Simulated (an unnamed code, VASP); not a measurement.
## Two plane-wave programs on Fe

```
CELL_PARAMETERS angstrom
-1.40179 1.40179 1.40179
1.40179 -1.40179 1.40179
1.40179 1.40179 -1.40179
ATOMIC_POSITIONS crystal
Fe 0.00000 0.00000 0.00000
```

Alike in both runs: task single point; functional LDA; k mesh 27 × 27 × 27; occupations fermi-dirac, width 0.1 eV; no spin polarisation.

```csv
,VASP,unnamed code
version,VASP 6.6.1,unnamed code
potentials or method,"VASP PAW LDA potentials, release 64 (Fe), cutoff 520 eV","plane waves (420 eV) with PAW, scalar-relativistic"
valence electrons in the cell,8,16
```

```csv
,VASP,unnamed code,unnamed code less VASP
pressure (GPa),-27.9,-27.9,0.00
```

LDA's correlation is that of Perdew and Zunger in VASP and of Perdew and Wang (1992) in the unnamed code. VASP's potentials hold 8 valence electrons a cell and the unnamed code's 16, so a difference there can come from the potentials and not from the codes.
